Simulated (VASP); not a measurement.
**Mg13Zn3O16: relaxation of volume and atoms at fixed shape with PBEsol**

The system is Mg13Zn3O16.

```
O Mg Zn
1.0
     0.00000    8.44808    8.44808
     8.44808    0.00000    8.44808
     8.44808    8.44808    0.00000
O Mg Zn
64 52 12
Direct
  0.37702 0.12458 0.12393
  0.87450 0.12618 0.12034
  0.12673 0.37423 0.37364
  0.37529 0.62510 0.12256
  0.37919 0.12335 0.62441
  0.62631 0.37471 0.37455
  0.87326 0.62740 0.12344
  0.87601 0.12646 0.62734
  0.12526 0.87932 0.37174
  0.12323 0.37430 0.87577
  0.37618 0.62606 0.62488
  0.62582 0.87945 0.37253
  0.62395 0.37752 0.87524
  0.87473 0.62747 0.62171
  0.12517 0.87183 0.87926
  0.62347 0.87438 0.87774
  0.12524 0.37539 0.12646
  0.37445 0.12432 0.37637
  0.62389 0.37619 0.12114
  0.87311 0.12461 0.37590
  0.12495 0.87162 0.12507
  0.12490 0.37763 0.62514
  0.37543 0.62651 0.37469
  0.62228 0.87683 0.12470
  0.37273 0.12938 0.87170
  0.62243 0.37490 0.62495
  0.87584 0.62654 0.37237
  0.87760 0.12323 0.87230
  0.12317 0.87374 0.62602
  0.37487 0.62423 0.87384
  0.62490 0.87630 0.62456
  0.87518 0.62519 0.87492
  0.12682 0.12486 0.37433
  0.37283 0.37644 0.12549
  0.62393 0.12352 0.37575
  0.88028 0.37097 0.12413
  0.12067 0.62737 0.37383
  0.37550 0.87559 0.12601
  0.12649 0.12531 0.87358
  0.37455 0.37343 0.62688
  0.62340 0.62967 0.37256
  0.87746 0.87578 0.12518
  0.62454 0.12405 0.87645
  0.87190 0.37703 0.62368
  0.12597 0.62349 0.87626
  0.37347 0.87616 0.62230
  0.62641 0.62618 0.87353
  0.87813 0.87726 0.61961
  0.12694 0.12787 0.12415
  0.62550 0.12448 0.12546
  0.12422 0.62280 0.12173
  0.12439 0.12665 0.62660
  0.37276 0.37796 0.37399
  0.62391 0.62356 0.12592
  0.62778 0.12632 0.62079
  0.87518 0.37597 0.37475
  0.12268 0.62360 0.62649
  0.37422 0.87474 0.37775
  0.37494 0.37410 0.87579
  0.62374 0.61987 0.63067
  0.87689 0.87375 0.37413
  0.87589 0.37787 0.87183
  0.37239 0.87876 0.87272
  0.87420 0.87360 0.87565
  0.99992 0.99828 0.00104
  0.49706 0.00258 0.99909
  0.99919 0.50056 0.99807
  0.00247 0.00090 0.49629
  0.49635 0.50188 0.00145
  0.74345 0.24765 0.25274
  0.24765 0.75164 0.25000
  0.24776 0.25200 0.75343
  0.50039 0.49900 0.50227
  0.75140 0.74523 0.25245
  0.24805 0.75284 0.74877
  0.75002 0.74973 0.74693
  0.99911 0.00288 0.24877
  0.49857 0.00010 0.25187
  0.75069 0.24923 0.00027
  0.00022 0.49919 0.24980
  0.24531 0.75575 0.99936
  0.00023 0.99950 0.74669
  0.24965 0.25023 0.50126
  0.50064 0.49918 0.25021
  0.74880 0.75104 0.00051
  0.49890 0.00261 0.74929
  0.74647 0.25520 0.49874
  0.99777 0.49988 0.75091
  0.24840 0.75101 0.49946
  0.50438 0.49692 0.74765
  0.75225 0.74708 0.49930
  0.99686 0.25036 0.99935
  0.25309 0.00057 0.24791
  0.50059 0.25126 0.99811
  0.74978 0.00281 0.24829
  0.99973 0.75160 0.99882
  0.00058 0.24659 0.50401
  0.24862 0.50418 0.24983
  0.49992 0.75092 0.99895
  0.74862 0.49748 0.25010
  0.74913 0.99927 0.74798
  0.00443 0.74894 0.49768
  0.24924 0.49798 0.75606
  0.50241 0.75152 0.49869
  0.25032 0.00106 0.99901
  0.74904 0.99718 0.00308
  0.24855 0.00047 0.50033
  0.50302 0.24928 0.24707
  0.74721 0.49839 0.00157
  0.75075 0.99951 0.50036
  0.00081 0.25198 0.75157
  0.25142 0.50231 0.49791
  0.50045 0.74731 0.25329
  0.74879 0.50417 0.49952
  0.00061 0.74768 0.75111
  0.49928 0.74822 0.75004
  0.24843 0.25117 0.25121
  0.49709 0.00300 0.49808
  0.00459 0.50053 0.49595
  0.74857 0.25110 0.75022
  0.25250 0.25150 0.99652
  0.24888 0.99873 0.75347
  0.50009 0.24892 0.50118
  0.74883 0.50444 0.74557
  0.00030 0.24804 0.25483
  0.24902 0.50179 0.99900
  0.00019 0.75050 0.25373
  0.50363 0.24760 0.74713
```

- Program: VASP 6.6.1
- Task: relaxation of volume and atoms at fixed shape
- Functional: PBEsol
- Potentials or basis: VASP PAW PBE potentials, release 64 (O, Mg, Zn)
- Cutoff: 600 eV
- k mesh: 1 × 1 × 1, shifted
- Occupations: fermi-dirac, width 0.05 eV
- Spin: no spin polarisation
- Dipole correction: no
- Further INCAR settings: LREAL = Auto; ALGO = Normal; EDIFF = 1e-06; IBRION = 2; EDIFFG = -0.03; NSW = 100; ISIF = 8

The relaxed volume is 9.40 Å³/atom. The relaxed cell is a = 11.937 Å, b = 11.937 Å, c = 11.937 Å, α = 60.00°, β = 60.00°, γ = 60.00° and the space group after relaxing (to 0.1 Å) is P1 (No. 1). The energy gained by relaxing is 10.5 meV/atom and the ionic steps are 10. The pressure after relaxing is 0.0 GPa, the largest force after relaxing is 0.023 eV/Å and the band gap on the k mesh is 4.09 eV (least direct gap 4.11 eV).

Forces in eV/Å, atoms in the order of the input:
```
O   -0.003 -0.003  0.002
O   -0.003  0.009  0.003
O   -0.003  0.002 -0.006
O   -0.006 -0.004 -0.004
O   -0.010 -0.010 -0.002
O   -0.002 -0.004  0.011
O    0.008  0.002  0.014
O    0.006 -0.010  0.001
O   -0.005 -0.003 -0.010
O   -0.008  0.000  0.004
O   -0.007 -0.004 -0.004
O    0.006  0.005 -0.003
O    0.003  0.007 -0.006
O    0.012  0.000 -0.014
O    0.001 -0.002  0.010
O    0.001 -0.005  0.004
O   -0.001 -0.007  0.005
O   -0.002 -0.007 -0.002
O    0.004  0.007  0.007
O    0.003  0.003 -0.005
O    0.007  0.010 -0.007
O   -0.008 -0.002 -0.009
O   -0.001 -0.001 -0.011
O    0.011 -0.002  0.008
O    0.001 -0.001 -0.004
O    0.004 -0.003 -0.004
O   -0.005  0.002 -0.004
O    0.002 -0.003  0.005
O   -0.004 -0.001  0.003
O    0.001  0.007  0.000
O   -0.005  0.001  0.002
O    0.002  0.005  0.011
O   -0.004 -0.004 -0.005
O   -0.006  0.003 -0.006
O    0.001  0.009  0.002
O    0.003  0.013  0.014
O   -0.005 -0.002 -0.012
O    0.001 -0.005 -0.006
O   -0.006 -0.002  0.000
O   -0.004 -0.013 -0.002
O    0.007  0.002  0.007
O    0.005  0.002  0.003
O    0.011 -0.003  0.001
O   -0.005  0.000  0.000
O   -0.003  0.006  0.011
O   -0.006  0.004  0.003
O    0.003  0.004  0.008
O    0.005 -0.009 -0.007
O   -0.003 -0.008 -0.012
O   -0.001 -0.004 -0.001
O   -0.008  0.000 -0.001
O   -0.002 -0.002  0.010
O   -0.001  0.005  0.000
O   -0.005  0.012  0.009
O    0.005  0.000  0.002
O   -0.005 -0.002  0.002
O   -0.007  0.004 -0.005
O   -0.007 -0.013 -0.001
O    0.006 -0.006  0.003
O    0.004 -0.003  0.000
O    0.012  0.001 -0.009
O   -0.002  0.005  0.006
O   -0.004  0.013  0.002
O    0.008  0.001  0.011
Mg  -0.001  0.002  0.010
Mg   0.007 -0.008 -0.002
Mg   0.002  0.010  0.015
Mg   0.002 -0.001  0.005
Mg   0.005  0.004 -0.008
Mg   0.002  0.003  0.002
Mg  -0.001 -0.003 -0.013
Mg  -0.007 -0.012 -0.001
Mg   0.005  0.002  0.009
Mg   0.008  0.008  0.004
Mg  -0.002  0.000  0.011
Mg   0.000  0.001  0.002
Mg   0.002 -0.003 -0.003
Mg  -0.002 -0.014  0.006
Mg   0.004  0.001 -0.002
Mg   0.002 -0.002  0.000
Mg  -0.003  0.011  0.007
Mg   0.000 -0.003  0.001
Mg  -0.002 -0.010 -0.003
Mg  -0.008  0.010  0.000
Mg   0.003  0.004  0.019
Mg   0.010  0.008 -0.006
Mg   0.009  0.000  0.004
Mg   0.005  0.012  0.002
Mg  -0.003  0.002 -0.006
Mg   0.001 -0.007 -0.006
Mg   0.001 -0.007 -0.011
Mg  -0.010  0.003 -0.004
Mg  -0.010 -0.011 -0.009
Mg   0.001  0.005  0.002
Mg   0.005  0.000 -0.005
Mg   0.005  0.000  0.023
Mg   0.001  0.002  0.000
Mg  -0.005  0.006 -0.002
Mg  -0.003 -0.008  0.004
Mg  -0.001  0.006  0.009
Mg   0.007 -0.006 -0.005
Mg   0.007  0.006 -0.012
Mg   0.002 -0.006  0.006
Mg  -0.006  0.010  0.001
Mg   0.005  0.001 -0.012
Mg   0.009 -0.007  0.005
Mg  -0.013 -0.009 -0.004
Mg  -0.001 -0.007 -0.001
Mg   0.006  0.013  0.007
Mg   0.000  0.006  0.000
Mg  -0.007 -0.004 -0.002
Mg  -0.003  0.000 -0.003
Mg   0.003 -0.001 -0.002
Mg  -0.005 -0.009 -0.001
Mg   0.002  0.006  0.009
Mg  -0.001  0.007 -0.008
Zn  -0.003  0.002  0.001
Zn  -0.004 -0.003  0.001
Zn  -0.014  0.000 -0.011
Zn   0.002  0.003 -0.006
Zn  -0.006 -0.006 -0.008
Zn  -0.004  0.002  0.001
Zn  -0.001 -0.007 -0.007
Zn   0.002  0.014 -0.013
Zn   0.002 -0.010 -0.001
Zn   0.002 -0.002  0.000
Zn  -0.004  0.000 -0.007
Zn   0.013 -0.004 -0.004
```

Step by step:
```tsv
step	energy change (eV)	largest force (eV/Å)	pressure (GPa)	volume (Å³)
1	0.0000	1.3533	0.11	1205.88
2	-1.0934	0.4161	-0.43	1206.98
3	-1.1118	0.4677	-0.49	1207.15
4	-1.2986	0.1840	0.11	1202.14
5	-1.3045	0.1847	0.26	1201.07
6	-1.3386	0.0818	-0.01	1202.94
7	-1.3392	0.0836	-0.06	1203.23
8	-1.3466	0.0344	-0.02	1202.94
9	-1.3476	0.0439	0.00	1202.79
10	-1.3499	0.0230	0.01	1202.75
```

Final structure:
```
O Mg Zn
1.0
     0.00000    8.44077    8.44077
     8.44077    0.00000    8.44077
     8.44077    8.44077    0.00000
O Mg Zn
64 52 12
Direct
  0.37773 0.12229 0.12463
  0.87497 0.12508 0.12496
  0.12470 0.37595 0.37431
  0.37421 0.62604 0.12458
  0.37400 0.12686 0.62613
  0.62653 0.37684 0.37317
  0.87496 0.62480 0.12471
  0.87635 0.12345 0.62305
  0.12489 0.87575 0.37428
  0.12307 0.37716 0.87378
  0.37462 0.62508 0.62519
  0.62727 0.87333 0.37261
  0.62142 0.37543 0.87754
  0.87513 0.62899 0.62390
  0.12289 0.87285 0.87719
  0.62492 0.87530 0.87468
  0.12191 0.37756 0.12505
  0.37535 0.12488 0.37560
  0.62466 0.37571 0.12454
  0.87285 0.12384 0.37628
  0.12662 0.87726 0.12252
  0.12661 0.37374 0.62657
  0.37508 0.62550 0.37453
  0.62497 0.87463 0.12466
  0.37533 0.12206 0.87418
  0.62490 0.37818 0.62170
  0.87177 0.62570 0.37476
  0.87679 0.12357 0.87625
  0.12487 0.87511 0.62513
  0.37658 0.62773 0.87259
  0.62637 0.87370 0.62618
  0.87410 0.62538 0.87460
  0.12510 0.12203 0.37765
  0.37763 0.37560 0.12458
  0.62806 0.12534 0.37138
  0.87284 0.37717 0.12304
  0.12798 0.62637 0.37416
  0.37494 0.87559 0.12477
  0.12323 0.12710 0.87668
  0.37193 0.37848 0.62511
  0.62457 0.62542 0.37438
  0.87325 0.87665 0.12296
  0.62481 0.12190 0.87775
  0.87595 0.37417 0.62388
  0.12256 0.62669 0.87339
  0.37465 0.87236 0.62496
  0.62306 0.62736 0.87617
  0.87507 0.87510 0.62466
  0.12497 0.12247 0.12515
  0.62467 0.12516 0.12482
  0.12429 0.62549 0.12519
  0.12314 0.12713 0.62324
  0.37292 0.37715 0.37301
  0.62440 0.62558 0.12472
  0.62818 0.12210 0.62458
  0.87324 0.37687 0.37673
  0.12455 0.62580 0.62437
  0.37500 0.87558 0.37488
  0.37639 0.37628 0.87358
  0.62367 0.62725 0.62287
  0.87335 0.87675 0.37603
  0.87582 0.37419 0.87582
  0.37643 0.87404 0.87575
  0.87452 0.87515 0.87471
  0.00051 0.99971 0.00033
  0.49985 0.99930 0.99934
  0.99944 0.50011 0.99946
  0.99990 0.99914 0.49968
  0.49960 0.50181 0.99940
  0.75035 0.25102 0.24894
  0.25049 0.75144 0.24871
  0.25039 0.25027 0.75117
  0.49909 0.50060 0.49951
  0.74992 0.75000 0.24844
  0.24901 0.74948 0.75068
  0.74979 0.75032 0.75089
  0.99930 0.00006 0.25000
  0.50056 0.99973 0.25074
  0.74961 0.25058 0.99912
  0.99976 0.50038 0.25074
  0.24950 0.75056 0.99959
  0.99984 0.00037 0.74977
  0.25030 0.25005 0.50005
  0.49943 0.50047 0.24969
  0.74948 0.75012 0.99972
  0.50016 0.00043 0.74816
  0.74971 0.25021 0.50012
  0.99898 0.50102 0.74858
  0.24986 0.75039 0.49997
  0.50097 0.50039 0.74920
  0.75053 0.74991 0.49926
  0.99992 0.25050 0.00129
  0.24965 0.00154 0.24963
  0.49834 0.25002 0.00028
  0.75048 0.99968 0.24879
  0.99902 0.74906 0.00074
  0.99998 0.25063 0.49817
  0.24858 0.50117 0.24899
  0.49960 0.75060 0.00088
  0.75039 0.50070 0.24936
  0.75057 0.99983 0.75024
  0.00083 0.75103 0.49851
  0.24931 0.50041 0.75112
  0.49983 0.75044 0.49842
  0.25059 0.00029 0.99845
  0.74978 0.00027 0.99961
  0.25071 0.00002 0.50088
  0.50019 0.24957 0.25073
  0.74876 0.50099 0.99872
  0.74872 0.00015 0.50003
  0.99957 0.25087 0.74956
  0.24982 0.50026 0.49985
  0.49990 0.75035 0.24980
  0.74965 0.50062 0.50110
  0.99906 0.75083 0.74895
  0.50011 0.75167 0.74863
  0.24996 0.25045 0.24837
  0.50085 0.99936 0.50031
  0.00045 0.50191 0.49962
  0.74948 0.24910 0.75052
  0.24969 0.25031 0.99982
  0.24838 0.99985 0.75110
  0.50061 0.25171 0.49828
  0.74952 0.50063 0.74974
  0.99846 0.24930 0.25133
  0.25090 0.50138 0.99873
  0.99886 0.75173 0.25013
  0.50106 0.24931 0.74853
```

Levels at points of the mesh, in eV from the valence-band top:
| k point | band 314 | band 315 | band 316 | band 317 | band 318 | band 319 |
| --- | --- | --- | --- | --- | --- | --- |
| (0.50, 0.50, 0.50) | -0.15 | -0.04 | -0.02 | 4.15 | 4.38 | 5.38 |
| (0.50, 0.00, 0.00) | -0.17 | -0.11 | -0.02 | 4.17 | 4.38 | 5.30 |
| (0.00, 0.00, 0.50) | -0.18 | -0.10 | 0.00 | 4.22 | 4.29 | 5.40 |
| (0.00, 0.50, 0.00) | -0.18 | -0.07 | -0.02 | 4.09 | 4.52 | 5.39 |

Wall time 41 min on 1 × NVIDIA H100 80GB with 1 thread of AMD EPYC 7R13 Processor (Zen 3), on a shared host, peak memory 3 GiB.

Caveat: the k points lie up to 0.64 Å⁻¹ apart in the final cell; the PAW data sets were made with another functional, which shifts forces and pressure a little; a shifted mesh leaves out Γ, where band edges can lie. A k mesh can miss the band edges.
